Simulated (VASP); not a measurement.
# Cs4I (Pm-3m) in VASP: notebook

The runs below take Cs4I through single point, with PBE.

Everything below comes from runs of VASP 6.6.1. Logs are shortened: lines on timing, memory, paths and dates and some standing lists are left out, and cuts for length are marked.

### 1 The cell of the first run

Symmetry: Pm-3m, No. 221, cubic system. Conventional cell: a = 7.507 Å, b = 7.507 Å, c = 7.507 Å, α = 90.00°, β = 90.00°, γ = 90.00°. Cs (site symmetry 4/mmm) has 2 I at 3.75 Å within 4.9 Å. I (site symmetry m-3m) has 6 Cs at 3.75 Å within 4.9 Å.

### 2 Single point, PBE (84.62 Å³/atom)

INCAR reads:

```
PREC = Accurate
ENCUT = 520
EDIFF = 1E-6
ISMEAR = 0
SIGMA = 0.1
LREAL = F
LASPH = T
NELM = 100
ALGO = Fast
ISIF = 2
LWAVE = F
LCHARG = T
GGA = PE
LELF = T
LVHAR = T
NBANDS = 30
```

KPOINTS reads:

```
Automatic mesh
0
Gamma
  6 6 6
```

POSCAR reads:

```
Cs4I
1.0
    7.5071792155      0.0000000000      0.0000000000
    0.0000000000      7.5071792155      0.0000000000
    0.0000000000      0.0000000000      7.5071792155
Cs I
4 1
Direct
    0.5000000000      0.5000000000      0.5000000000
    0.5000000000      0.0000000000      0.0000000000
    0.0000000000      0.5000000000      0.0000000000
    0.0000000000      0.0000000000      0.5000000000
    0.0000000000      0.0000000000      0.0000000000
```

Potentials or basis: VASP PAW PBE potentials, release 64 (Cs_sv, I).

Started as:

```sh
> cat potpaw_PBE.64/Cs_sv/POTCAR potpaw_PBE.64/I/POTCAR > POTCAR
> mpirun -np 1 vasp_std > vasp.out
```

OUTCAR:

```text
PREC = Accurate
   ENCUT = 520
   EDIFF = 1E-6
   ISMEAR = 0
   LREAL = F
   LASPH = T
   NELM = 100
   ISIF = 2
   GGA = PE

 ion  position               nearest neighbor table
   1  0.500  0.500  0.500-
   2  0.500  0.000  0.000-
   3  0.000  0.500  0.000-
   4  0.000  0.000  0.500-
   5  0.000  0.000  0.000-

  LATTYP: Found a simple cubic cell.
 ALAT       =     7.5071792155

  Lattice vectors:

 A1 = (   7.5071792155,   0.0000000000,   0.0000000000)
 A2 = (   0.0000000000,   7.5071792155,   0.0000000000)
 A3 = (   0.0000000000,   0.0000000000,   7.5071792155)

Analysis of symmetry for initial positions (statically):
=====================================================================
 Subroutine PRICEL returns:
 Original cell was already a primitive cell.

 Routine SETGRP: Setting up the symmetry group for a
 simple cubic supercell.

 Subroutine GETGRP returns: Found 48 space group operations
 (whereof 48 operations were pure point group operations)
 out of a pool of 48 trial point group operations.

The static configuration has the point symmetry O_h .

Analysis of symmetry for dynamics (positions and initial velocities):
=====================================================================
 Subroutine PRICEL returns:
 Original cell was already a primitive cell.

 Routine SETGRP: Setting up the symmetry group for a
 simple cubic supercell.

 Subroutine GETGRP returns: Found 48 space group operations
 (whereof 48 operations were pure point group operations)
 out of a pool of 48 trial point group operations.

The dynamic configuration has the point symmetry O_h .

 Subroutine INISYM returns: Found 48 space group operations
 (whereof 48 operations are pure point group operations),
 and found     1 'primitive' translations

----------------------------------------------------------------------------------------

                                     Primitive cell

  volume of cell :     423.0877

  direct lattice vectors                    reciprocal lattice vectors
     7.507179215  0.000000000  0.000000000     0.133205825  0.000000000  0.000000000
[... 84 lines left out ...]
   LASPH  =      T    aspherical Exc in radial PAW
   ENCUT  =  520.0 eV  38.22 Ry    6.18 a.u.  13.96 13.96 13.96*2*pi/ulx,y,z
   NELM   =    100;   NELMIN=  2; NELMDL= -5     # of ELM steps
   EDIFF  = 0.1E-05   stopping-criterion for ELM
   LREAL  =      F    real-space projection
   EDIFFG = 0.1E-04   stopping-criterion for IOM
   NSW    =      0    number of steps for IOM
   IBRION =     -1    ionic relax: 0-MD 1-quasi-New 2-CG
   NFREE  =      0    steps in history (QN), initial steepest desc. (CG)
   ISIF   =      2    stress and relaxation
   ISYM   =      2    0-nonsym 1-usesym 2-fastsym
   POTIM  = 0.5000    time-step for ionic-motion
   TEBEG  =    0.0;   TEEND  =   0.0 temperature during run
   PSTRESS=    0.0 pullay stress
   NELECT =      43.0000    total number of electrons
   NUPDOWN=      -1.0000    fix difference up-down
   EMIN   =  10.00;   EMAX   =-10.00  energy-range for DOS
   EFERMI =   0.00;   METHOD = LEGACY
   ISMEAR =     0;   SIGMA  =   0.10  broadening in eV -4-tet -1-fermi 0-gaus
   EFERMI_NEDOS =   21; number of points for ismear=-14 and -15
   IALGO  =     68    algorithm
   IMIX   =      4    mixing-type and parameters
     AMIX     =   0.40;   BMIX     =  1.00
     AMIX_MAG =   1.60;   BMIX_MAG =  1.00
  volume/ion in A,a.u.               =      84.62       571.03
  Fermi-wavevector in a.u.,A,eV,Ry     =   0.763990  1.443731  7.941453  0.583680
  Thomas-Fermi vector in A             =   1.863793
   LORBIT       =      0    0 simple, 1 ext, 2 COOP (PROOUT), +10 PAW based schemes
   GGA     = PE    functional components
   LHFCALC =     F    Hartree Fock is set to
   AEXX    =    0.0000 exact exchange contribution
   IVDW    =     0    specifies the selected vdW correction
   LEPSILON=     F    determine dielectric tensor
   LRPA    =     F    only Hartree local field effects (RPA)
 non-spin polarized calculation
 RMM-DIIS sequential band-by-band and
 Gauss-broadening in eV      SIGMA  =   0.10
  energy-cutoff  :      520.00
  volume of cell :      423.09
 maximum number of plane-waves:     11536
 NGX is ok and might be reduce to    56

 number of electron      43.0000015 magnetization

 Free energy of the ion-electron system (eV)
  ---------------------------------------------------
  ext. energy  EPLUGINS =         0.00000000
  ---------------------------------------------------
  free energy    TOTEN  =        -7.72826283 eV

  energy without entropy =       -7.71197978  energy(sigma->0) =       -7.72012131

 E-fermi :   1.5144     XC(G=0):  -6.0193

 val. band max:        1.4993078030   @ k =   0.3333   0.1667   0.1667
 cond. band min:       1.5753372095   @ k =   0.1667   0.0000   0.0000
 fundamental gap:      0.0760294065
 Fermi energy:         1.5144082153

 k-point     1 :       0.0000    0.0000    0.0000
  band No.  band energies     occupation
      1     -22.3421      2.00000
      2     -22.3287      2.00000
      3     -22.3287      2.00000
      4     -22.3277      2.00000
      5     -12.6324      2.00000
      6      -9.2923      2.00000
[... 649 lines left out ...]
     29       3.7520      0.00000
     30       3.7713      0.00000

------------------------ aborting loop because EDIFF is reached ----------------------------------------

  FORCE on cell =-STRESS in cart. coord.  units (eV):
  Direction    XX          YY          ZZ          XY          YZ          ZX
  --------------------------------------------------------------------------------------
  -------------------------------------------------------------------------------------
  Total        1.5636627      1.5636627      1.5636627     -0.0000000     -0.0000000      0.0000000
  in kB        5.9213852      5.9213852      5.9213852     -0.0000000     -0.0000000      0.0000000
  external PRESSURE =       5.9213852 kB  Pullay stress =       0.0000000 kB

 VOLUME and BASIS-vectors are now :
 -----------------------------------------------------------------------------
  energy-cutoff  :      520.00
  volume of cell :      423.09
      direct lattice vectors                 reciprocal lattice vectors
     7.507179215  0.000000000  0.000000000     0.133205825  0.000000000  0.000000000
     0.000000000  7.507179215  0.000000000     0.000000000  0.133205825  0.000000000
     0.000000000  0.000000000  7.507179215     0.000000000  0.000000000  0.133205825

 POSITION                                       TOTAL-FORCE (eV/Angst)
 -----------------------------------------------------------------------------------
      3.75359      3.75359      3.75359         0.000000      0.000000      0.000000
      3.75359      0.00000      0.00000         0.000000      0.000000      0.000000
      0.00000      3.75359      0.00000         0.000000      0.000000      0.000000
      0.00000      0.00000      3.75359         0.000000      0.000000      0.000000
      0.00000      0.00000      0.00000         0.000000      0.000000      0.000000
 -----------------------------------------------------------------------------------
    total drift:                                0.000000     -0.000000      0.000000

  FREE ENERGIE OF THE ION-ELECTRON SYSTEM (eV)
  ---------------------------------------------------
  free  energy   TOTEN  =        -7.7282628346 eV

  energy  without entropy=       -7.7119797800  energy(sigma->0) =       -7.72012131
```

OSZICAR:

```text
N       E                     dE             d eps       ncg     rms          rms(c)
DAV:   1     0.328182184395E+03    0.32818E+03   -0.14569E+04  1200   0.106E+03
DAV:   2     0.350063991801E+02   -0.29318E+03   -0.28744E+03  1708   0.193E+02
DAV:   3    -0.709595408216E+01   -0.42102E+02   -0.41951E+02  1428   0.765E+01
DAV:   4    -0.796052832621E+01   -0.86457E+00   -0.86354E+00  1434   0.141E+01
DAV:   5    -0.797224270434E+01   -0.11714E-01   -0.11711E-01  1570   0.157E+00    0.279E+00
RMM:   6    -0.777485928741E+01    0.19738E+00   -0.26602E-01  1411   0.105E+00    0.154E+00
RMM:   7    -0.772516645325E+01    0.49693E-01   -0.48062E-01  1669   0.128E+00    0.109E+00
RMM:   8    -0.772549502236E+01   -0.32857E-03   -0.23991E-02  1586   0.425E-01    0.964E-01
RMM:   9    -0.772811031591E+01   -0.26153E-02   -0.28746E-02  1522   0.380E-01    0.221E-01
RMM:  10    -0.772796075994E+01    0.14956E-03   -0.97140E-03  1583   0.278E-01    0.320E-01
RMM:  11    -0.772808058451E+01   -0.11982E-03   -0.59107E-03  1591   0.157E-01    0.223E-01
RMM:  12    -0.772849418649E+01   -0.41360E-03   -0.28347E-03  1579   0.106E-01    0.381E-01
RMM:  13    -0.772839040749E+01    0.10378E-03   -0.58270E-04  1554   0.546E-02    0.262E-01
RMM:  14    -0.772839848472E+01   -0.80772E-05   -0.18113E-04  1504   0.237E-02    0.266E-01
RMM:  15    -0.772826402552E+01    0.13446E-03   -0.41628E-04  1693   0.494E-02    0.133E-01
RMM:  16    -0.772826282421E+01    0.12013E-05   -0.33590E-05  1563   0.168E-02    0.133E-01
RMM:  17    -0.772826283461E+01   -0.10406E-07   -0.91854E-06  1245   0.101E-02
   1 F= -.77282628E+01 E0= -.77201213E+01  d E =-.162831E-01
```

Run time: 9.6 min. Hardware: 1 thread of Oxide Virtual Turin-like, shared host; peak memory 0.51 GiB.

Results:

| Item | Value |
| --- | --- |
| Free energy | -7.7283 eV |
| Pressure | 0.6 GPa |
| Band gap on the k mesh | zero (an odd number of electrons rules out a gap without spin polarisation) |

Caveat: spin-orbit coupling is left out, which moves the levels of the heavy elements.

### 3 Single point, PBE (87.50 Å³/atom)

This run uses another cell than the first one, of 87.50 Å³/atom.

INCAR reads:

```
SYSTEM = Cs4I
PREC = Accurate
ENCUT = 520
EDIFF = 1E-7
ISMEAR = 0
SIGMA = 0.1
LREAL = .FALSE.
LASPH = .TRUE.
NELM = 100
ALGO = Fast
ISIF = 2
LWAVE = .FALSE.
LCHARG = .TRUE.
GGA = PE
LELF = .TRUE.
LVHAR = .TRUE.
NBANDS = 30
```

KPOINTS reads:

```
Automatic mesh
0
G
  6 6 6
  0 0 0
```

POSCAR: that of step 2 with these lines changed.

```diff
@@ -2,5 +2,5 @@
 1.0
-    7.5071792155      0.0000000000      0.0000000000
-    0.0000000000      7.5071792155      0.0000000000
-    0.0000000000      0.0000000000      7.5071792155
+    7.5915366045      0.0000000000      0.0000000000
+    0.0000000000      7.5915366045      0.0000000000
+    0.0000000000      0.0000000000      7.5915366045
 Cs I
```

Potentials or basis: VASP PAW PBE potentials, release 64 (Cs_sv, I).

Started as:

```sh
> cat potpaw_PBE.64/Cs_sv/POTCAR potpaw_PBE.64/I/POTCAR > POTCAR
> mpirun -np 1 vasp_std > vasp.out
```

Run time: 9.2 min. Hardware: 1 thread of Oxide Virtual Turin-like, shared host; peak memory 0.52 GiB.

Results (log left out):

```
Free energy            : -7.7743 eV
Pressure               : 0.4 GPa
Band gap on the k mesh : zero (an odd number of electrons rules out a gap without spin polarisation)
```

Levels at points of the mesh, in eV from the Fermi level:
```csv
k point,band 19,band 20,band 21,band 22,band 23,band 24
"(0.00, 0.00, 0.00)",-3.98,-3.98,-1.57,0.12,0.12,0.77
"(0.50, 0.00, 0.00)",-4.01,-4.01,-0.81,-0.56,0.63,1.02
"(0.50, 0.50, 0.00)",-4.44,-4.03,-0.29,0.08,0.08,0.35
"(0.50, 0.50, 0.50)",-4.46,-4.46,-0.14,0.45,0.45,0.45
```

Caveat: spin-orbit coupling is left out, which moves the levels of the heavy elements.

### 4 Single point, PBE (90.39 Å³/atom)

This run uses another cell than the first one, of 90.39 Å³/atom.

INCAR reads:

```
ALGO     = Fast           # electronic algorithm
EDIFF    = 1E-6           # SCF threshold, eV
ENCUT    = 520            # plane-wave cutoff, eV
GGA      = PE             # functional
ISIF     = 2              # what is computed and relaxed
ISMEAR   = 0              # smearing method
LASPH    = T              # aspherical terms in the spheres
LCHARG   = F              # write CHGCAR
LREAL    = F              # projectors in reciprocal space
LWAVE    = F              # write WAVECAR
NBANDS   = 30             # bands
NELM     = 100            # most SCF steps
PREC     = Accurate       # precision mode
SIGMA    = 0.1            # smearing width, eV
```

KPOINTS reads:

```
k-points
0
Gamma
  6 6 6
```

POSCAR: that of step 3 with these lines changed.

```diff
@@ -2,5 +2,5 @@
 1.0
-    7.5915366045      0.0000000000      0.0000000000
-    0.0000000000      7.5915366045      0.0000000000
-    0.0000000000      0.0000000000      7.5915366045
+    7.6740597720      0.0000000000      0.0000000000
+    0.0000000000      7.6740597720      0.0000000000
+    0.0000000000      0.0000000000      7.6740597720
 Cs I
```

Potentials or basis: VASP PAW PBE potentials, release 64 (Cs_sv, I).

Started as:

```sh
> cat potpaw_PBE.64/Cs_sv/POTCAR potpaw_PBE.64/I/POTCAR > POTCAR
> mpirun -np 1 vasp_std > vasp.out
```

OUTCAR:

```text
EDIFF = 1E-6
   ENCUT = 520
   GGA = PE
   ISIF = 2
   ISMEAR = 0
   LASPH = T
   LREAL = F
   NELM = 100
   PREC = Accurate

 ion  position               nearest neighbor table
   1  0.500  0.500  0.500-
   2  0.500  0.000  0.000-
   3  0.000  0.500  0.000-
   4  0.000  0.000  0.500-
   5  0.000  0.000  0.000-

  LATTYP: Found a simple cubic cell.
 ALAT       =     7.6740597720

  Lattice vectors:

 A1 = (   7.6740597720,   0.0000000000,   0.0000000000)
 A2 = (   0.0000000000,   7.6740597720,   0.0000000000)
 A3 = (   0.0000000000,   0.0000000000,   7.6740597720)

Analysis of symmetry for initial positions (statically):
=====================================================================
 Subroutine PRICEL returns:
 Original cell was already a primitive cell.

 Routine SETGRP: Setting up the symmetry group for a
 simple cubic supercell.

[... 165 lines left out ...]
  free energy    TOTEN  =        -7.80493357 eV

  energy without entropy =       -7.78906992  energy(sigma->0) =       -7.79700175

 E-fermi :   1.2827     XC(G=0):  -5.8275

 val. band max:        1.2669795843   @ k =   0.3333   0.1667   0.1667
 cond. band min:       1.3551502035   @ k =   0.5000   0.5000   0.0000
 fundamental gap:      0.0881706192
 Fermi energy:         1.2826809144

 k-point     1 :       0.0000    0.0000    0.0000
  band No.  band energies     occupation
      1     -22.6083      2.00000
      2     -22.5998      2.00000
      3     -22.5998      2.00000
      4     -22.5836      2.00000
      5     -12.7308      2.00000
      6      -9.5182      2.00000
[... 649 lines left out ...]
     29       3.5067      0.00000
     30       3.6349      0.00000

------------------------ aborting loop because EDIFF is reached ----------------------------------------

  FORCE on cell =-STRESS in cart. coord.  units (eV):
  Direction    XX          YY          ZZ          XY          YZ          ZX
  --------------------------------------------------------------------------------------
  -------------------------------------------------------------------------------------
  Total        0.7200419      0.7200419      0.7200419     -0.0000000      0.0000000      0.0000000
  in kB        2.5526590      2.5526590      2.5526590     -0.0000000      0.0000000      0.0000000
  external PRESSURE =       2.5526590 kB  Pullay stress =       0.0000000 kB

 VOLUME and BASIS-vectors are now :
 -----------------------------------------------------------------------------
  energy-cutoff  :      520.00
  volume of cell :      451.93
      direct lattice vectors                 reciprocal lattice vectors
     7.674059772  0.000000000  0.000000000     0.130309123  0.000000000  0.000000000
     0.000000000  7.674059772  0.000000000     0.000000000  0.130309123  0.000000000
     0.000000000  0.000000000  7.674059772     0.000000000  0.000000000  0.130309123

 POSITION                                       TOTAL-FORCE (eV/Angst)
 -----------------------------------------------------------------------------------
      3.83703      3.83703      3.83703         0.000000      0.000000      0.000000
      3.83703      0.00000      0.00000         0.000000      0.000000      0.000000
      0.00000      3.83703      0.00000         0.000000      0.000000      0.000000
      0.00000      0.00000      3.83703         0.000000      0.000000      0.000000
      0.00000      0.00000      0.00000         0.000000      0.000000      0.000000
 -----------------------------------------------------------------------------------
    total drift:                               -0.000000     -0.000000     -0.000000

  FREE ENERGIE OF THE ION-ELECTRON SYSTEM (eV)
  ---------------------------------------------------
  free  energy   TOTEN  =        -7.8049335728 eV

  energy  without entropy=       -7.7890699173  energy(sigma->0) =       -7.79700175
```

Run time: 7.8 min. Hardware: 1 thread of Oxide Virtual Turin-like, shared host; peak memory 0.58 GiB.

Results:

- Free energy: -7.8049 eV
- Pressure: 0.3 GPa
- Band gap on the k mesh: zero (an odd number of electrons rules out a gap without spin polarisation)

Caveat: spin-orbit coupling is left out, which moves the levels of the heavy elements.

### 5 Single point, PBE (93.27 Å³/atom)

This run uses another cell than the first one, of 93.27 Å³/atom.

INCAR reads:

```
PREC = Accurate
ENCUT = 520
EDIFF = 1E-6
ISMEAR = 0
SIGMA = 0.1
LREAL = F
LASPH = T
NELM = 80
ALGO = Fast
ISIF = 2
LWAVE = F
LCHARG = T
GGA = PE
LELF = T
LVHAR = T
NBANDS = 30
```

KPOINTS reads:

```
Automatic mesh
0
Gamma
  6 6 6
```

POSCAR: that of step 4 with these lines changed.

```diff
@@ -2,5 +2,5 @@
 1.0
-    7.6740597720      0.0000000000      0.0000000000
-    0.0000000000      7.6740597720      0.0000000000
-    0.0000000000      0.0000000000      7.6740597720
+    7.7548452852      0.0000000000      0.0000000000
+    0.0000000000      7.7548452852      0.0000000000
+    0.0000000000      0.0000000000      7.7548452852
 Cs I
```

Started as:

```sh
> cat potpaw_PBE.64/Cs_sv/POTCAR potpaw_PBE.64/I/POTCAR > POTCAR
> mpirun -np 1 vasp_std > vasp.out
```

Wall time 8.7 min (1 thread of Oxide Virtual Turin-like, shared host); peak memory 0.59 GiB.

The run converged. Its results:

```yaml
Free_energy: -7.8224 eV
Pressure: 0.1 GPa
Band_gap_on_the_k_mesh: zero (an odd number of electrons rules out a gap without spin polarisation)
```

Levels at points of the mesh, in eV from the Fermi level:
| k point | band 18 | band 19 | band 20 | band 21 | band 22 | band 23 | band 24 | band 25 |
| --- | --- | --- | --- | --- | --- | --- | --- | --- |
| (0.00, 0.00, 0.00) | -3.91 | -3.91 | -3.91 | -1.51 | 0.18 | 0.18 | 0.85 | 0.85 |
| (0.50, 0.00, 0.00) | -4.26 | -3.93 | -3.93 | -0.78 | -0.55 | 0.66 | 1.03 | 1.03 |
| (0.50, 0.50, 0.00) | -4.28 | -4.28 | -3.94 | -0.29 | 0.07 | 0.07 | 0.33 | 1.17 |
| (0.50, 0.50, 0.50) | -4.30 | -4.30 | -4.30 | -0.11 | 0.46 | 0.46 | 0.46 | 0.63 |

Caveat: spin-orbit coupling is left out, which moves the levels of the heavy elements.

(Continued in part 2 of 2.)

The gap in the log of VASP goes by the Fermi energy; the results here count the filled bands.